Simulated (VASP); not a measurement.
# Ta (Fm-3m) in VASP: relaxation of cell and atoms with PBE

Aim: the relaxation of cell and atoms of Ta with PBE.

Everything below comes from runs of VASP 6.6.1. Logs are shortened: lines on timing, memory, paths and dates and some standing lists are left out, and cuts for length are marked.

## (1) The cell of the first run

It takes space group Fm-3m (No. 225, cubic). The conventional cell has a = 4.185 Å, b = 4.185 Å, c = 4.185 Å, α = 90.00°, β = 90.00°, γ = 90.00°. Ta (site symmetry m-3m) has 12 Ta at 2.96 Å within 3.9 Å.

This isn't the form of Ta at room conditions, which is bcc.

## (2) Relaxation of cell and atoms, PBE

INCAR reads:

```
ALGO = Normal
EDIFF = 1E-7
EDIFFG = -0.005
ENCUT = 500
GGA = PE
GGA_COMPAT = F
IBRION = 2
ISIF = 3
ISMEAR = -1
LASPH = T
LCHARG = F
LREAL = F
LWAVE = F
NELM = 120
NELMIN = 4
NSW = 60
PREC = Accurate
SIGMA = 0.1
```

KPOINTS reads:

```
k-points
0
Gamma
  18 18 18
```

POSCAR reads:

```
Ta
1.0
    0.0000000000      2.0923759827      2.0923759827
    2.0923759827      0.0000000000      2.0923759827
    2.0923759827      2.0923759827      0.0000000000
Ta
1
Direct
    0.0000000000      0.0000000000      0.0000000000
```

Potentials or basis: VASP PAW PBE potentials, release 64 (Ta_pv).

Command:

```bash
cat potpaw_PBE.64/Ta_pv/POTCAR > POTCAR
mpirun -np 1 vasp_std > vasp.out
```

OUTCAR:

```text
EDIFF = 1E-7
   EDIFFG = -0.005
   ENCUT = 500
   GGA = PE
   IBRION = 2
   ISIF = 3
   ISMEAR = -1
   LASPH = T
   LREAL = F
   NELM = 120
   NELMIN = 4
   NSW = 60
   PREC = Accurate

 ion  position               nearest neighbor table
   1  0.000  0.000  0.000-

  LATTYP: Found a face centered cubic cell.
 ALAT       =     4.1847519654

  Lattice vectors:

 A1 = (   0.0000000000,   2.0923759827,   2.0923759827)
 A2 = (   2.0923759827,   0.0000000000,   2.0923759827)
 A3 = (   2.0923759827,   2.0923759827,   0.0000000000)

Analysis of symmetry for initial positions (statically):
=====================================================================
 Subroutine PRICEL returns:
 Original cell was already a primitive cell.

 Routine SETGRP: Setting up the symmetry group for a
 face centered cubic supercell.

 Subroutine GETGRP returns: Found 48 space group operations
 (whereof 48 operations were pure point group operations)
 out of a pool of 48 trial point group operations.

The static configuration has the point symmetry O_h .

Analysis of symmetry for dynamics (positions and initial velocities):
=====================================================================
 Subroutine PRICEL returns:
 Original cell was already a primitive cell.

 Routine SETGRP: Setting up the symmetry group for a
 face centered cubic supercell.

 Subroutine GETGRP returns: Found 48 space group operations
 (whereof 48 operations were pure point group operations)
 out of a pool of 48 trial point group operations.

The dynamic configuration has the point symmetry O_h .

 Subroutine INISYM returns: Found 48 space group operations
 (whereof 48 operations are pure point group operations),
 and found     1 'primitive' translations

----------------------------------------------------------------------------------------

                                     Primitive cell

  volume of cell :      18.3210

  direct lattice vectors                    reciprocal lattice vectors
     0.000000000  2.092375983  2.092375983    -0.238962789  0.238962789  0.238962789
     2.092375983  0.000000000  2.092375983     0.238962789 -0.238962789  0.238962789
     2.092375983  2.092375983  0.000000000     0.238962789  0.238962789 -0.238962789

  length of vectors
     2.959066492  2.959066492  2.959066492     0.413895691  0.413895691  0.413895691

  position of ions in fractional coordinates (direct lattice)
     0.000000000  0.000000000  0.000000000

  ion indices of the primitive-cell ions
   primitive index   ion index
                 1           1

----------------------------------------------------------------------------------------

 KPOINTS: k-points

Automatic generation of k-mesh.
 Grid dimensions read from file:
 generate k-points for:   18   18   18

 Generating k-lattice:

  Cartesian coordinates                     Fractional coordinates (reciprocal lattice)
    -0.013275710  0.013275710  0.013275710     0.055555556  0.000000000  0.000000000
     0.013275710 -0.013275710  0.013275710     0.000000000  0.055555556  0.000000000
     0.013275710  0.013275710 -0.013275710     0.000000000  0.000000000  0.055555556

  Length of vectors
     0.022994205  0.022994205  0.022994205

  Shift w.r.t. Gamma in fractional coordinates (k-lattice)
     0.000000000  0.000000000  0.000000000

 Subroutine IBZKPT returns following result:
 ===========================================

 Found    195 irreducible k-points:

 Following reciprocal coordinates:
            Coordinates               Weight
  0.000000  0.000000  0.000000      1.000000
  0.055556  0.000000  0.000000      8.000000
  0.111111  0.000000  0.000000      8.000000
  0.166667  0.000000  0.000000      8.000000
  0.222222  0.000000  0.000000      8.000000
  0.277778  0.000000  0.000000      8.000000
[... 16 lines left out ...]
 -0.277778  0.055556  0.000000     24.000000
 -0.222222  0.055556  0.000000     24.000000
 [... further k-points ...]
   k-points           NKPTS =    195   k-points in BZ     NKDIM =    195   number of bands    NBANDS=      9
   number of dos      NEDOS =    301   number of ions     NIONS =      1
   total plane-waves  NPLWV =  13824
   dimension x,y,z NGX =    24 NGY =   24 NGZ =   24
   dimension x,y,z NGXF=    48 NGYF=   48 NGZF=   48
   ions per type =               1
   NGX,Y,Z   is equivalent  to a cutoff of  13.48, 13.48, 13.48 a.u.
   NGXF,Y,Z  is equivalent  to a cutoff of  26.97, 26.97, 26.97 a.u.
 SYSTEM =  unknown system
   PREC   = accura    normal or accurate (medium, high low for compatibility)
   ISTART =      0    job   : 0-new  1-cont  2-samecut
   ICHARG =      2    charge: 1-file 2-atom 10-const
   ISPIN  =      1    spin polarized calculation?
   LNONCOLLINEAR =      F non collinear calculations
   LSORBIT =      F    spin-orbit coupling
   LASPH  =      T    aspherical Exc in radial PAW
   ENCUT  =  500.0 eV  36.75 Ry    6.06 a.u.   5.40  5.40  5.40*2*pi/ulx,y,z
   NELM   =    120;   NELMIN=  4; NELMDL= -5     # of ELM steps
   EDIFF  = 0.1E-06   stopping-criterion for ELM
   LREAL  =      F    real-space projection
   EDIFFG = -.5E-02   stopping-criterion for IOM
   NSW    =     60    number of steps for IOM
   IBRION =      2    ionic relax: 0-MD 1-quasi-New 2-CG
   NFREE  =      1    steps in history (QN), initial steepest desc. (CG)
   ISIF   =      3    stress and relaxation
   ISYM   =      2    0-nonsym 1-usesym 2-fastsym
   POTIM  = 0.5000    time-step for ionic-motion
   TEBEG  =    0.0;   TEEND  =   0.0 temperature during run
   PSTRESS=    0.0 pullay stress
   NELECT =      11.0000    total number of electrons
   NUPDOWN=      -1.0000    fix difference up-down
   EMIN   =  10.00;   EMAX   =-10.00  energy-range for DOS
   EFERMI =   0.00;   METHOD = LEGACY
   ISMEAR =    -1;   SIGMA  =   0.10  broadening in eV -4-tet -1-fermi 0-gaus
   EFERMI_NEDOS =   21; number of points for ismear=-14 and -15
   IALGO  =     38    algorithm
   IMIX   =      4    mixing-type and parameters
     AMIX     =   0.40;   BMIX     =  1.00
     AMIX_MAG =   1.60;   BMIX_MAG =  1.00
  volume/ion in A,a.u.               =      18.32       123.64
  Fermi-wavevector in a.u.,A,eV,Ry     =   1.381092  2.609886 25.951965  1.907416
  Thomas-Fermi vector in A             =   2.505909
   LORBIT       =      0    0 simple, 1 ext, 2 COOP (PROOUT), +10 PAW based schemes
   GGA     = PE    functional components
   LHFCALC =     F    Hartree Fock is set to
   AEXX    =    0.0000 exact exchange contribution
   IVDW    =     0    specifies the selected vdW correction
   LEPSILON=     F    determine dielectric tensor
   LRPA    =     F    only Hartree local field effects (RPA)
 conjugate gradient relaxation of ions
 non-spin polarized calculation
  energy-cutoff  :      500.00
  volume of cell :       18.32
 maximum number of plane-waves:       483
 NGX is ok and might be reduce to    24

--------------------------------------- Ionic step        1  -------------------------------------------

 number of electron      11.0000001 magnetization

 Free energy of the ion-electron system (eV)
  ---------------------------------------------------
  ext. energy  EPLUGINS =         0.00000000
  ---------------------------------------------------
  free energy    TOTEN  =       -11.58430740 eV

  energy without entropy =      -11.54379386  energy(sigma->0) =      -11.56405063

------------------------ aborting loop because EDIFF is reached ----------------------------------------

  FORCE on cell =-STRESS in cart. coord.  units (eV):
  Direction    XX          YY          ZZ          XY          YZ          ZX
  --------------------------------------------------------------------------------------
  -------------------------------------------------------------------------------------
  Total        0.6443657      0.6443657      0.6443657      0.0000000     -0.0000000      0.0000000
  in kB       56.3499905     56.3499905     56.3499905      0.0000000     -0.0000000      0.0000000
  external PRESSURE =      56.3499905 kB  Pullay stress =       0.0000000 kB

 VOLUME and BASIS-vectors are now :
 -----------------------------------------------------------------------------
  energy-cutoff  :      500.00
  volume of cell :       18.32
      direct lattice vectors                 reciprocal lattice vectors
     0.000000000  2.092375983  2.092375983    -0.238962789  0.238962789  0.238962789
     2.092375983  0.000000000  2.092375983     0.238962789 -0.238962789  0.238962789
     2.092375983  2.092375983  0.000000000     0.238962789  0.238962789 -0.238962789
[... 71 lines left out ...]
 POSITION                                       TOTAL-FORCE (eV/Angst)
 -----------------------------------------------------------------------------------
      0.00000      0.00000      0.00000         0.000000      0.000000      0.000000
 -----------------------------------------------------------------------------------
    total drift:                                0.000000      0.000000      0.000000

  FREE ENERGIE OF THE ION-ELECTRON SYSTEM (eV)
  ---------------------------------------------------
  free  energy   TOTEN  =       -11.5932289329 eV

  energy  without entropy=      -11.5515094964  energy(sigma->0) =      -11.57236921

--------------------------------------- Ionic step        4  -------------------------------------------

 number of electron      11.0000001 magnetization

 Free energy of the ion-electron system (eV)
  ---------------------------------------------------
  ext. energy  EPLUGINS =         0.00000000
  ---------------------------------------------------
  free energy    TOTEN  =       -11.59323344 eV

  energy without entropy =      -11.55153810  energy(sigma->0) =      -11.57238577

 E-fermi :   5.5079     XC(G=0): -12.3925

 val. band max:        5.4860128443   @ k =   0.5000   0.1667   0.0000
 cond. band min:       5.5084216784   @ k =  -0.1667   0.2222   0.0556
 fundamental gap:      0.0224088341
 Fermi energy:         5.5078532467

 k-point     1 :       0.0000    0.0000    0.0000
  band No.  band energies     occupation
      1     -28.1431      2.00000
      2     -28.1431      2.00000
      3     -28.1431      2.00000
      4      -2.6176      2.00000
      5       5.9447      0.02502
      6       5.9447      0.02501
      7       5.9447      0.02501
      8       8.9282      0.00000
      9       8.9282      0.00000

 k-point     2 :       0.0556    0.0000    0.0000
  band No.  band energies     occupation
      1     -28.1756      2.00000
      2     -28.1472      2.00000
      3     -28.1472      2.00000
      4      -2.4938      2.00000
      5       5.8360      0.07239
      6       6.0041      0.01389
      7       6.0041      0.01389
      8       8.8693      0.00000
      9       8.8693      0.00000
[... 253 lines left out ...]
 k-point    24 :      -0.2222    0.0556    0.0000
  band No.  band energies     occupation
      1     -28.6363      2.00000
      2     -28.2405      2.00000
      3     -28.1962      2.00000
      4      -0.5543      2.00000
      5       4.7540      1.99894
      6       6.3040      0.00070
      7       6.4670      0.00014
      8       8.4345      0.00000
      9       9.4069      0.00000

 [... further k-points ...]

------------------------ aborting loop because EDIFF is reached ----------------------------------------

  FORCE on cell =-STRESS in cart. coord.  units (eV):
  Direction    XX          YY          ZZ          XY          YZ          ZX
  --------------------------------------------------------------------------------------
  -------------------------------------------------------------------------------------
  Total       -0.0003156     -0.0003156     -0.0003156     -0.0000000      0.0000000     -0.0000000
  in kB       -0.0268391     -0.0268391     -0.0268391     -0.0000000      0.0000000     -0.0000000
  external PRESSURE =      -0.0268391 kB  Pullay stress =       0.0000000 kB

 VOLUME and BASIS-vectors are now :
 -----------------------------------------------------------------------------
  energy-cutoff  :      500.00
  volume of cell :       18.84
      direct lattice vectors                 reciprocal lattice vectors
     0.000000000  2.112015705  2.112015705    -0.236740664  0.236740664  0.236740664
     2.112015705 -0.000000000  2.112015705     0.236740664 -0.236740664  0.236740664
     2.112015705  2.112015705  0.000000000     0.236740664  0.236740664 -0.236740664

 POSITION                                       TOTAL-FORCE (eV/Angst)
 -----------------------------------------------------------------------------------
      0.00000      0.00000      0.00000         0.000000      0.000000      0.000000
 -----------------------------------------------------------------------------------
    total drift:                               -0.000000      0.000000     -0.000000

  FREE ENERGIE OF THE ION-ELECTRON SYSTEM (eV)
  ---------------------------------------------------
  free  energy   TOTEN  =       -11.5932334419 eV

  energy  without entropy=      -11.5515380956  energy(sigma->0) =      -11.57238577

 reached required accuracy - stopping structural energy minimisation
```

Wall time 52 s (1 thread of Intel Xeon 8481C, shared host); peak memory 0.17 GiB.

Results:

| Property | Result |
| --- | --- |
| Free energy | -11.5932 eV |
| Relaxed volume | 18.84 Å³/atom |
| Relaxed cell | a = 2.987 Å, b = 2.987 Å, c = 2.987 Å, α = 60.00°, β = 60.00°, γ = 60.00° |
| Space group after relaxing (to 0.1 Å) | Fm-3m (No. 225) |
| Energy gained by relaxing | 8.9 meV/atom |
| Ionic steps | 4 |
| Pressure after relaxing | 0.0 GPa |
| Band gap on the k mesh | zero (an odd number of electrons rules out a gap without spin polarisation) |

The path:
| step | energy change (eV) | largest force (eV/Å) | pressure (GPa) | volume (Å³) |
| --- | --- | --- | --- | --- |
| 1 | 0.0000 | 0.0000 | 5.63 | 18.32 |
| 2 | 0.0352 | 0.0000 | -10.80 | 20.08 |
| 3 | -0.0089 | 0.0000 | -0.11 | 18.85 |
| 4 | -0.0089 | 0.0000 | 0.00 | 18.84 |

Final structure:
```
CELL_PARAMETERS angstrom
0.00000 2.11202 2.11202
2.11202 0.00000 2.11202
2.11202 2.11202 0.00000
ATOMIC_POSITIONS crystal
Ta 0.00000 0.00000 0.00000
```

Levels at points of the mesh, in eV from the Fermi level:
| k point | band 2 | band 3 | band 4 | band 5 | band 6 | band 7 | band 8 | band 9 |
| --- | --- | --- | --- | --- | --- | --- | --- | --- |
| (0.00, 0.00, 0.00) | -33.65 | -33.65 | -8.13 | 0.44 | 0.44 | 0.44 | 3.42 | 3.42 |
| (0.50, 0.00, 0.00) | -33.79 | -33.79 | -4.61 | 0.21 | 0.21 | 0.65 | 5.74 | 5.74 |
| (0.50, 0.50, 0.00) | -34.01 | -34.01 | -4.38 | -3.34 | 2.85 | 5.73 | 6.42 | 6.42 |

Caveat: spin-orbit coupling is left out, which moves the levels of the heavy elements.

The gap in the log of VASP goes by the Fermi energy; the results here count the filled bands.